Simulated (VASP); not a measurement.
# CuI (F-43m) in VASP: single point with PBE

Aim: the single point of CuI with PBE.

All numbers are computed with VASP 6.6.1; they aren't measurements. Logs are shortened: lines on timing, memory, paths and dates and some standing lists are left out, and cuts for length are marked.

## 1. The cell of the first run

The structure is cubic, space group F-43m (No. 216). Conventional cell: a = 6.078 Å, b = 6.078 Å, c = 6.078 Å, α = 90.00°, β = 90.00°, γ = 90.00°. Cu (site symmetry -43m) has 4 I at 2.63 Å within 3.5 Å. Within 3.5 Å of I (site symmetry -43m) lie 4 Cu at 2.63 Å.

## 2. Single point, PBE

Contents of INCAR:

```
SYSTEM = CuI
PREC = Accurate
ENCUT = 600
EDIFF = 1E-6
ISMEAR = 0
SIGMA = 0.02
LREAL = .False.
LASPH = .True.
NELM = 120
ALGO = Normal
ISIF = 2
LWAVE = .False.
LCHARG = .False.
GGA = PE
NBANDS = 16
GGA_COMPAT = .False.
```

Contents of KPOINTS:

```
Automatic mesh
0
Gamma
  8 8 8
  0 0 0
```

Contents of POSCAR:

```
CuI
1.0
    0.0000000000      3.0387597087      3.0387597087
    3.0387597087      0.0000000000      3.0387597087
    3.0387597087      3.0387597087      0.0000000000
Cu I
1 1
Direct
    0.0000000000      0.0000000000      0.0000000000
    0.2500000000      0.2500000000      0.2500000000
```

Potentials or basis: VASP PAW PBE potentials, release 64 (Cu, I).

Started as:

```
$ cat potpaw_PBE.64/Cu/POTCAR potpaw_PBE.64/I/POTCAR > POTCAR
$ mpirun -np 1 vasp_std > vasp.out
```

OUTCAR:

```text
SYSTEM = CuI
   PREC = Accurate
   ENCUT = 600
   EDIFF = 1E-6
   ISMEAR = 0
   LREAL = .False.
   LASPH = .True.
   NELM = 120
   ISIF = 2
   GGA = PE

 ion  position               nearest neighbor table
   1  0.000  0.000  0.000-   2 2.63   2 2.63   2 2.63   2 2.63
   2  0.250  0.250  0.250-   1 2.63   1 2.63   1 2.63   1 2.63

  LATTYP: Found a face centered cubic cell.
 ALAT       =     6.0775194174

  Lattice vectors:

 A1 = (   0.0000000000,   3.0387597087,   3.0387597087)
 A2 = (   3.0387597087,   0.0000000000,   3.0387597087)
 A3 = (   3.0387597087,   3.0387597087,   0.0000000000)

Analysis of symmetry for initial positions (statically):
=====================================================================
 Subroutine PRICEL returns:
 Original cell was already a primitive cell.

 Routine SETGRP: Setting up the symmetry group for a
 face centered cubic supercell.

 Subroutine GETGRP returns: Found 24 space group operations
 (whereof 24 operations were pure point group operations)
 out of a pool of 48 trial point group operations.

The static configuration has the point symmetry T_d .

Analysis of symmetry for dynamics (positions and initial velocities):
=====================================================================
 Subroutine PRICEL returns:
 Original cell was already a primitive cell.

 Routine SETGRP: Setting up the symmetry group for a
 face centered cubic supercell.

 Subroutine GETGRP returns: Found 24 space group operations
 (whereof 24 operations were pure point group operations)
 out of a pool of 48 trial point group operations.

The dynamic configuration has the point symmetry T_d .

 Subroutine INISYM returns: Found 24 space group operations
 (whereof 24 operations are pure point group operations),
 and found     1 'primitive' translations

----------------------------------------------------------------------------------------

                                     Primitive cell

  volume of cell :      56.1202

  direct lattice vectors                    reciprocal lattice vectors
     0.000000000  3.038759709  3.038759709    -0.164540815  0.164540815  0.164540815
     3.038759709  0.000000000  3.038759709     0.164540815 -0.164540815  0.164540815
     3.038759709  3.038759709  0.000000000     0.164540815  0.164540815 -0.164540815

  length of vectors
     4.297455193  4.297455193  4.297455193     0.284993052  0.284993052  0.284993052

[... 73 lines left out ...]
   ICHARG =      2    charge: 1-file 2-atom 10-const
   ISPIN  =      1    spin polarized calculation?
   LNONCOLLINEAR =      F non collinear calculations
   LSORBIT =      F    spin-orbit coupling
   LASPH  =      T    aspherical Exc in radial PAW
   ENCUT  =  600.0 eV  44.10 Ry    6.64 a.u.   8.58  8.58  8.58*2*pi/ulx,y,z
   NELM   =    120;   NELMIN=  2; NELMDL= -5     # of ELM steps
   EDIFF  = 0.1E-05   stopping-criterion for ELM
   LREAL  =      F    real-space projection
   EDIFFG = 0.1E-04   stopping-criterion for IOM
   NSW    =      0    number of steps for IOM
   IBRION =     -1    ionic relax: 0-MD 1-quasi-New 2-CG
   NFREE  =      0    steps in history (QN), initial steepest desc. (CG)
   ISIF   =      2    stress and relaxation
   ISYM   =      2    0-nonsym 1-usesym 2-fastsym
   POTIM  = 0.5000    time-step for ionic-motion
   TEBEG  =    0.0;   TEEND  =   0.0 temperature during run
   PSTRESS=    0.0 pullay stress
   NELECT =      18.0000    total number of electrons
   NUPDOWN=      -1.0000    fix difference up-down
   EMIN   =  10.00;   EMAX   =-10.00  energy-range for DOS
   EFERMI =   0.00;   METHOD = LEGACY
   ISMEAR =     0;   SIGMA  =   0.02  broadening in eV -4-tet -1-fermi 0-gaus
   EFERMI_NEDOS =   21; number of points for ismear=-14 and -15
   IALGO  =     38    algorithm
   IMIX   =      4    mixing-type and parameters
     AMIX     =   0.40;   BMIX     =  1.00
     AMIX_MAG =   1.60;   BMIX_MAG =  1.00
  volume/ion in A,a.u.               =      28.06       189.36
  Fermi-wavevector in a.u.,A,eV,Ry     =   1.120622  2.117669 17.086123  1.255795
  Thomas-Fermi vector in A             =   2.257270
   LORBIT       =      0    0 simple, 1 ext, 2 COOP (PROOUT), +10 PAW based schemes
   GGA     = PE    functional components
   LHFCALC =     F    Hartree Fock is set to
   AEXX    =    0.0000 exact exchange contribution
   IVDW    =     0    specifies the selected vdW correction
   LEPSILON=     F    determine dielectric tensor
   LRPA    =     F    only Hartree local field effects (RPA)
 non-spin polarized calculation
 Gauss-broadening in eV      SIGMA  =   0.02
  energy-cutoff  :      600.00
  volume of cell :       56.12
 maximum number of plane-waves:      1895
 NGX is ok and might be reduce to    36

 number of electron      18.0000008 magnetization

 Free energy of the ion-electron system (eV)
  ---------------------------------------------------
  ext. energy  EPLUGINS =         0.00000000
  ---------------------------------------------------
  free energy    TOTEN  =        -5.56255119 eV

  energy without entropy =       -5.56255119  energy(sigma->0) =       -5.56255119

 E-fermi :   4.4663     XC(G=0):  -8.9038

 val. band max:        4.3532952727   @ k =   0.0000   0.0000   0.0000
 cond. band min:       5.4777452445   @ k =   0.0000   0.0000   0.0000
 fundamental gap:      1.1244499718
 Fermi energy:         4.4662825064

 k-point     1 :       0.0000    0.0000    0.0000
  band No.  band energies     occupation
      1      -9.6199      2.00000
      2       0.7467      2.00000
      3       0.7467      2.00000
      4       0.7467      2.00000
      5       2.5320      2.00000
      6       2.5320      2.00000
[... 433 lines left out ...]
      3       0.2101      2.00000
      4       0.7176      2.00000
      5       2.4693      2.00000
      6       2.5433      2.00000
[... 8 lines left out ...]
     15      15.0850      0.00000
     16      15.6341      0.00000

 [... further k-points ...]
[... 5 lines left out ...]
  --------------------------------------------------------------------------------------
  -------------------------------------------------------------------------------------
  Total        0.0046511      0.0046511      0.0046511      0.0000000     -0.0000000     -0.0000000
  in kB        0.1327839      0.1327839      0.1327839      0.0000000     -0.0000000     -0.0000000
  external PRESSURE =       0.1327839 kB  Pullay stress =       0.0000000 kB

 VOLUME and BASIS-vectors are now :
 -----------------------------------------------------------------------------
  energy-cutoff  :      600.00
  volume of cell :       56.12
      direct lattice vectors                 reciprocal lattice vectors
     0.000000000  3.038759709  3.038759709    -0.164540815  0.164540815  0.164540815
     3.038759709  0.000000000  3.038759709     0.164540815 -0.164540815  0.164540815
     3.038759709  3.038759709  0.000000000     0.164540815  0.164540815 -0.164540815

 POSITION                                       TOTAL-FORCE (eV/Angst)
 -----------------------------------------------------------------------------------
      0.00000      0.00000      0.00000         0.000000      0.000000      0.000000
      1.51938      1.51938      1.51938        -0.000000     -0.000000     -0.000000
 -----------------------------------------------------------------------------------
    total drift:                               -0.000000     -0.000000     -0.000000

  FREE ENERGIE OF THE ION-ELECTRON SYSTEM (eV)
  ---------------------------------------------------
  free  energy   TOTEN  =        -5.5625511870 eV

  energy  without entropy=       -5.5625511870  energy(sigma->0) =       -5.56255119
```

Wall time 29 s (1 thread of Intel Xeon 8481C, shared host); peak memory 0.22 GiB.

What came out:

```yaml
Free_energy: -5.5626 eV
Pressure: 0.0 GPa
Band_gap_on_the_k_mesh: 1.12 eV
```

Caveat: spin-orbit coupling is left out, which moves the levels of the heavy elements.
